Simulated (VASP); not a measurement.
# TiAg (an interface model) in VASP: a series of runs

TiAg (an interface model) is run at these levels: PBE; tasks: single point.

Program: VASP 6.6.1. These are calculated values, not measurements. Logs are shortened: lines on timing, memory, paths and dates and some standing lists are left out, and cuts for length are marked.

**1. The cell of the first run**

The cell holds layers of an interface, 8 atoms: a = 2.936 Å, b = 2.936 Å, c = 28.533 Å, α = 90.00°, β = 90.00°, γ = 120.00°.

**2. Single point, PBE**

Contents of INCAR:

```
PREC = Accurate
ENCUT = 400
EDIFF = 1E-6
ISMEAR = 1
SIGMA = 0.1
LREAL = False
LASPH = True
NELM = 120
ALGO = Normal
ISIF = 2
LWAVE = False
LCHARG = False
LDIPOL = True
IDIPOL = 3
DIPOL = 0.5 0.5 0.494
GGA = PE
NBANDS = 56
GGA_COMPAT = False
NELMDL = -8
```

Contents of KPOINTS:

```
Automatic mesh
0
Gamma
  10 10 1
```

Contents of POSCAR:

```
TiAg
1.0
    2.9363250569      0.0000000000      0.0000000000
   -1.4681625285      2.5429320930      0.0000000000
    0.0000000000      0.0000000000     28.5332171748
Ti Ag
4 4
Direct
    0.3333333333      0.6666666667      0.2102812299
    0.6666666667      0.3333333333      0.2857528318
    0.3333333333      0.6666666667      0.3702804322
    0.6666666667      0.3333333333      0.4484182232
    0.0000000000      1.0000000000      0.5315654226
    0.6666666667      0.3333333333      0.6171344085
    0.3333333333      0.6666666667      0.7008169343
    0.0000000000      1.0000000000      0.7844808699
```

Potentials or basis: VASP PAW PBE potentials, release 64 (Ti_sv, Ag).

Launch:

```console
cat potpaw_PBE.64/Ti_sv/POTCAR potpaw_PBE.64/Ag/POTCAR > POTCAR
mpirun -np 1 vasp_std > vasp.out
```

OUTCAR:

```text
PREC = Accurate
   ENCUT = 400
   EDIFF = 1E-6
   ISMEAR = 1
   LREAL = False
   LASPH = True
   NELM = 120
   ISIF = 2
   GGA = PE
   NELMDL = -8

 ion  position               nearest neighbor table
   1  0.333  0.667  0.210-   2 2.74   2 2.74   2 2.74
   2  0.667  0.333  0.286-   1 2.74   1 2.74   1 2.74
   3  0.333  0.667  0.370-   4 2.80   4 2.80   4 2.80
   4  0.667  0.333  0.448-   3 2.80   3 2.80   3 2.80   5 2.92   5 2.92   5 2.92
   5  0.000  0.000  0.532-   4 2.92   4 2.92   4 2.92   6 2.97   6 2.97   6 2.97
   6  0.667  0.333  0.617-   7 2.93   7 2.93   7 2.93   5 2.97   5 2.97   5 2.97
   7  0.333  0.667  0.701-   8 2.93   8 2.93   8 2.93   6 2.93   6 2.93   6 2.93
   8  0.000  0.000  0.784-   7 2.93   7 2.93   7 2.93

  LATTYP: Found a hexagonal cell.
 ALAT       =     2.9363250569
 C/A-ratio  =     9.7173223747

  Lattice vectors:

 A1 = (   2.9363250569,   0.0000000000,   0.0000000000)
 A2 = (  -1.4681625285,   2.5429320930,   0.0000000000)
 A3 = (   0.0000000000,   0.0000000000,  28.5332171748)

Analysis of symmetry for initial positions (statically):
=====================================================================
 Subroutine PRICEL returns:
 Original cell was already a primitive cell.

 Routine SETGRP: Setting up the symmetry group for a
 hexagonal supercell.

 Subroutine GETGRP returns: Found  6 space group operations
 (whereof  6 operations were pure point group operations)
 out of a pool of 24 trial point group operations.

The static configuration has the point symmetry C_3v.

Analysis of symmetry for dynamics (positions and initial velocities):
=====================================================================
 Subroutine PRICEL returns:
 Original cell was already a primitive cell.

 Routine SETGRP: Setting up the symmetry group for a
 hexagonal supercell.

 Subroutine GETGRP returns: Found  6 space group operations
 (whereof  6 operations were pure point group operations)
 out of a pool of 24 trial point group operations.

The dynamic configuration has the point symmetry C_3v.

 Subroutine INISYM returns: Found  6 space group operations
 (whereof  6 operations are pure point group operations),
 and found     1 'primitive' translations

----------------------------------------------------------------------------------------

                                     Primitive cell

  volume of cell :     213.0540

  direct lattice vectors                    reciprocal lattice vectors
     2.936325057  0.000000000  0.000000000     0.340561750  0.196623418  0.000000000
    -1.468162528  2.542932093  0.000000000     0.000000000  0.393246836  0.000000000
     0.000000000  0.000000000 28.533217175     0.000000000  0.000000000  0.035046872

  length of vectors
     2.936325057  2.936325057 28.533217175     0.393246836  0.393246836  0.035046872

  position of ions in fractional coordinates (direct lattice)
     0.333333333  0.666666667  0.210281230
     0.666666667  0.333333333  0.285752832
     0.333333333  0.666666667  0.370280432
     0.666666667  0.333333333  0.448418223
     0.000000000  0.000000000  0.531565423
     0.666666667  0.333333333  0.617134409
     0.333333333  0.666666667  0.700816934
     0.000000000  0.000000000  0.784480870

  ion indices of the primitive-cell ions
   primitive index   ion index
                 1           1
                 2           2
                 3           3
                 4           4
                 5           5
                 6           6
                 7           7
                 8           8

----------------------------------------------------------------------------------------

 KPOINTS: Automatic mesh

Automatic generation of k-mesh.
 Grid dimensions read from file:
 generate k-points for:   10   10    1

 Generating k-lattice:

  Cartesian coordinates                     Fractional coordinates (reciprocal lattice)
     0.034056175  0.019662342  0.000000000     0.100000000  0.000000000  0.000000000
     0.000000000  0.039324684  0.000000000     0.000000000  0.100000000  0.000000000
     0.000000000  0.000000000  0.035046872     0.000000000  0.000000000  1.000000000

  Length of vectors
     0.039324684  0.039324684  0.035046872

  Shift w.r.t. Gamma in fractional coordinates (k-lattice)
     0.000000000  0.000000000  0.000000000

 Subroutine IBZKPT returns following result:
 ===========================================

 Found     14 irreducible k-points:

 Following reciprocal coordinates:
            Coordinates               Weight
  0.000000  0.000000  0.000000      1.000000
  0.100000 -0.000000  0.000000      6.000000
  0.200000 -0.000000  0.000000      6.000000
  0.300000 -0.000000  0.000000      6.000000
  0.400000 -0.000000  0.000000      6.000000
  0.500000 -0.000000  0.000000      3.000000
  0.100000  0.100000  0.000000      6.000000
  0.200000  0.100000  0.000000     12.000000
  0.300000  0.100000  0.000000     12.000000
  0.400000  0.100000  0.000000     12.000000
  0.200000  0.200000  0.000000      6.000000
  0.300000  0.200000  0.000000     12.000000
  0.400000  0.200000  0.000000      6.000000
  0.300000  0.300000  0.000000      6.000000
   k-points           NKPTS =     14   k-points in BZ     NKDIM =     14   number of bands    NBANDS=     56
   number of dos      NEDOS =    301   number of ions     NIONS =      8
   total plane-waves  NPLWV =  76800
   dimension x,y,z NGX =    20 NGY =   20 NGZ =  192
   dimension x,y,z NGXF=    40 NGYF=   40 NGZF=  384
   ions per type =               4   4
   NGX,Y,Z   is equivalent  to a cutoff of  11.32, 11.32, 11.19 a.u.
   NGXF,Y,Z  is equivalent  to a cutoff of  22.65, 22.65, 22.37 a.u.
 SYSTEM =  unknown system
   PREC   = accura    normal or accurate (medium, high low for compatibility)
   ISTART =      0    job   : 0-new  1-cont  2-samecut
   ICHARG =      2    charge: 1-file 2-atom 10-const
   ISPIN  =      1    spin polarized calculation?
   LNONCOLLINEAR =      F non collinear calculations
   LSORBIT =      F    spin-orbit coupling
   LASPH  =      T    aspherical Exc in radial PAW
   ENCUT  =  400.0 eV  29.40 Ry    5.42 a.u.   4.79  4.79 46.53*2*pi/ulx,y,z
   NELM   =    120;   NELMIN=  2; NELMDL= -8     # of ELM steps
   EDIFF  = 0.1E-05   stopping-criterion for ELM
   LREAL  =      F    real-space projection
   EDIFFG = 0.1E-04   stopping-criterion for IOM
   NSW    =      0    number of steps for IOM
   IBRION =     -1    ionic relax: 0-MD 1-quasi-New 2-CG
   NFREE  =      0    steps in history (QN), initial steepest desc. (CG)
   ISIF   =      2    stress and relaxation
   ISYM   =      2    0-nonsym 1-usesym 2-fastsym
   POTIM  = 0.5000    time-step for ionic-motion
   TEBEG  =    0.0;   TEEND  =   0.0 temperature during run
   PSTRESS=    0.0 pullay stress
   NELECT =      92.0000    total number of electrons
   NUPDOWN=      -1.0000    fix difference up-down
   EMIN   =  10.00;   EMAX   =-10.00  energy-range for DOS
   EFERMI =   0.00;   METHOD = LEGACY
   ISMEAR =     1;   SIGMA  =   0.10  broadening in eV -4-tet -1-fermi 0-gaus
   EFERMI_NEDOS =   21; number of points for ismear=-14 and -15
   IALGO  =     38    algorithm
   IMIX   =      4    mixing-type and parameters
     AMIX     =   0.40;   BMIX     =  1.00
     AMIX_MAG =   1.60;   BMIX_MAG =  1.00
  volume/ion in A,a.u.               =      26.63       179.72
  Fermi-wavevector in a.u.,A,eV,Ry     =   1.237393  2.338333 20.832435  1.531141
  Thomas-Fermi vector in A             =   2.371962
   LORBIT       =      0    0 simple, 1 ext, 2 COOP (PROOUT), +10 PAW based schemes
   GGA     = PE    functional components
   LHFCALC =     F    Hartree Fock is set to
   AEXX    =    0.0000 exact exchange contribution
   IVDW    =     0    specifies the selected vdW correction
   LEPSILON=     F    determine dielectric tensor
   LRPA    =     F    only Hartree local field effects (RPA)
 non-spin polarized calculation
 Methfessel and Paxton  Order N= 1 SIGMA  =   0.10
  energy-cutoff  :      400.00
  volume of cell :      213.05
 maximum number of plane-waves:      3892
 NGX is ok and might be reduce to    20
   NGX =  9   NGY =  9   NGZ = 93

 dipolmoment           0.000000      0.000000     -0.011392 electrons x Angstroem

 number of electron      91.9999996 magnetization

 dipolmoment           0.000000      0.000000      0.005846 electrons x Angstroem

 Free energy of the ion-electron system (eV)
  ---------------------------------------------------
  ext. energy  EPLUGINS =         0.00000000
  ---------------------------------------------------
  free energy    TOTEN  =       -40.83595916 eV

  energy without entropy =      -40.83472164  energy(sigma->0) =      -40.83554665

 E-fermi :   3.8891     XC(G=0):  -8.3532

 val. band max:        3.8796001828   @ k =   0.2000  -0.0000   0.0000
 cond. band min:       3.8996742611   @ k =   0.4000   0.1000   0.0000
 fundamental gap:      0.0200740783
 Fermi energy:         3.8890740432

 k-point     1 :       0.0000    0.0000    0.0000
  band No.  band energies     occupation
      1     -53.0225      2.00000
      2     -52.9806      2.00000
      3     -52.8481      2.00000
      4     -52.7586      2.00000
      5     -29.5333      2.00000
      6     -29.4468      2.00000
[... 48 lines left out ...]
     55       4.9538     -0.00000
     56       4.9538     -0.00000

 k-point     2 :       0.1000   -0.0000    0.0000
  band No.  band energies     occupation
      1     -53.0146      2.00000
      2     -52.9723      2.00000
      3     -52.8418      2.00000
      4     -52.7536      2.00000
      5     -29.5164      2.00000
      6     -29.4388      2.00000
[... 48 lines left out ...]
     55       4.9081     -0.00000
     56       5.0264     -0.00000

 k-point     3 :       0.2000   -0.0000    0.0000
  band No.  band energies     occupation
      1     -52.9938      2.00000
      2     -52.9503      2.00000
      3     -52.8254      2.00000
      4     -52.7407      2.00000
      5     -29.4722      2.00000
      6     -29.4213      2.00000
[... 582 lines left out ...]
 k-point    13 :       0.4000    0.2000    0.0000
  band No.  band energies     occupation
      1     -52.9324      2.00000
      2     -52.8851      2.00000
      3     -52.7767      2.00000
      4     -52.7046      2.00000
      5     -29.4299      2.00000
      6     -29.4092      2.00000
[... 48 lines left out ...]
     55       6.6386      0.00000
     56       6.7781      0.00000

 k-point    14 :       0.3000    0.3000    0.0000
  band No.  band energies     occupation
      1     -52.9299      2.00000
      2     -52.8825      2.00000
      3     -52.7747      2.00000
      4     -52.7032      2.00000
      5     -29.3945      2.00000
      6     -29.3773      2.00000
[... 48 lines left out ...]
     55       6.7809      0.00000
     56       6.8914      0.00000

------------------------ aborting loop because EDIFF is reached ----------------------------------------

 vacuum level on the upper side and lower side of the slab       (xc-potential included)        -0.211        -0.395

  FORCE on cell =-STRESS in cart. coord.  units (eV):
  Direction    XX          YY          ZZ          XY          YZ          ZX
  --------------------------------------------------------------------------------------
  -------------------------------------------------------------------------------------
  Total       -0.8286862     -0.8286862     -0.8084098      0.0000000      0.0000000     -0.0000000
  in kB       -6.2317648     -6.2317648     -6.0792853      0.0000000      0.0000000     -0.0000000
  external PRESSURE =      -6.1809383 kB  Pullay stress =       0.0000000 kB

 VOLUME and BASIS-vectors are now :
 -----------------------------------------------------------------------------
  energy-cutoff  :      400.00
  volume of cell :      213.05
      direct lattice vectors                 reciprocal lattice vectors
     2.936325057  0.000000000  0.000000000     0.340561750  0.196623418  0.000000000
    -1.468162528  2.542932093  0.000000000     0.000000000  0.393246836  0.000000000
     0.000000000  0.000000000 28.533217175     0.000000000  0.000000000  0.035046872

 POSITION                                       TOTAL-FORCE (eV/Angst)
 -----------------------------------------------------------------------------------
     -0.00000      1.69529      6.00000        -0.000000      0.000000      0.017846
      1.46816      0.84764      8.15345        -0.000000      0.000000     -0.063426
     -0.00000      1.69529     10.56529        -0.000000     -0.000000      0.051796
      1.46816      0.84764     12.79481         0.000000     -0.000000      0.018428
      0.00000      0.00000     15.16727         0.000000      0.000000      0.016639
      1.46816      0.84764     17.60883         0.000000      0.000000     -0.005387
     -0.00000      1.69529     19.99656         0.000000      0.000000     -0.018014
      0.00000      0.00000     22.38376         0.000000      0.000000     -0.017882
 -----------------------------------------------------------------------------------
    total drift:                               -0.000000     -0.000000     -0.001462

  FREE ENERGIE OF THE ION-ELECTRON SYSTEM (eV)
  ---------------------------------------------------
  free  energy   TOTEN  =       -40.8359591606 eV

  energy  without entropy=      -40.8347216374  energy(sigma->0) =      -40.83554665

 vacuum level on the upper side and lower side of the slab         8.072         7.891
```

It took 11 min on 1 thread of Intel Xeon 8259CL, shared host; peak memory 0.31 GiB.

What came out:

| Quantity | Value |
| --- | --- |
| Free energy | -40.8360 eV |
| Largest force | 0.063 eV/Å |
| Band gap on the k mesh | zero (bands 46 and 47 overlap by 0.93 eV) |

Forces on the atoms (eV/Å):
```
Ti   0.000  0.000  0.018
Ti   0.000  0.000 -0.063
Ti   0.000  0.000  0.052
Ti   0.000  0.000  0.018
Ag   0.000  0.000  0.017
Ag   0.000  0.000 -0.005
Ag   0.000  0.000 -0.018
Ag   0.000  0.000 -0.018
```

Levels at points of the mesh, in eV from the Fermi level:
| k point | band 43 | band 44 | band 45 | band 46 | band 47 | band 48 | band 49 | band 50 |
| --- | --- | --- | --- | --- | --- | --- | --- | --- |
| (0.00, 0.00, 0.00) | -2.65 | -1.11 | -0.21 | 0.13 | 0.43 | 0.65 | 0.65 | 0.69 |
| (0.50, 0.00, 0.00) | -0.74 | -0.10 | 0.18 | 0.46 | 0.61 | 0.66 | 1.13 | 1.18 |

**3. Single point, PBE**

Contents of INCAR:

```
SYSTEM = TiAg
PREC = Accurate ; ENCUT = 400
EDIFF = 1E-6 ; ISMEAR = 1
SIGMA = 0.1 ; LREAL = .FALSE.
LASPH = .TRUE. ; NELM = 120
ALGO = Normal ; ISIF = 2
LWAVE = .FALSE. ; LCHARG = .TRUE.
LDIPOL = .TRUE. ; IDIPOL = 3
DIPOL = 0.5 0.5 0.494 ; GGA = PE
LELF = .TRUE. ; LVHAR = .TRUE.
LVACPOTAV = .TRUE. ; NBANDS = 56
GGA_COMPAT = .FALSE. ; NELMDL = -8
```

Contents of KPOINTS:

```
regular mesh
0
G
  15 15 1
  0 0 0
```

Contents of POSCAR:

```
TiAg
1.0
    2.9363250569      0.0000000000      0.0000000000
   -1.4681625285      2.5429320930      0.0000000000
    0.0000000000      0.0000000000     28.5332171748
Ti Ag
4 4
Direct
    0.3333333333      0.6666666667      0.2102812299
    0.6666666667      0.3333333333      0.2858077782
    0.3333333333      0.6666666667      0.3711272138
    0.6666666667      0.3333333333      0.4491038880
    0.0000000000      1.0000000000      0.5319509990
    0.6666666667      0.3333333333      0.6173852274
    0.3333333333      0.6666666667      0.7014724642
    0.0000000000      1.0000000000      0.7852528855
```

Potentials or basis: VASP PAW PBE potentials, release 64 (Ti_sv, Ag).

Launch:

```console
cat potpaw_PBE.64/Ti_sv/POTCAR potpaw_PBE.64/Ag/POTCAR > POTCAR
mpirun -np 1 vasp_std > vasp.out
```

Wall time 19 min (1 thread of Intel Xeon 8259CL, shared host); peak memory 0.36 GiB.

It converged, with:

* Free energy: -40.8513 eV
* Largest force: 0.008 eV/Å
* Band gap on the k mesh: zero (bands 46 and 47 overlap by 0.86 eV)

Forces on the atoms (eV/Å):
```
Ti   0.000  0.000 -0.004
Ti   0.000  0.000  0.008
Ti   0.000  0.000 -0.006
Ti   0.000  0.000 -0.005
Ag   0.000  0.000  0.006
Ag   0.000  0.000  0.001
Ag   0.000  0.000  0.000
Ag   0.000  0.000 -0.001
```

Levels at points of the mesh, in eV from the Fermi level:
```
           k point  band 42  band 43  band 44  band 45  band 46  band 47  band 48  band 49  band 50  band 51
(0.00, 0.00, 0.00)    -3.14    -2.72    -1.19    -0.26     0.01     0.36     0.63     0.63     0.68     0.69
```
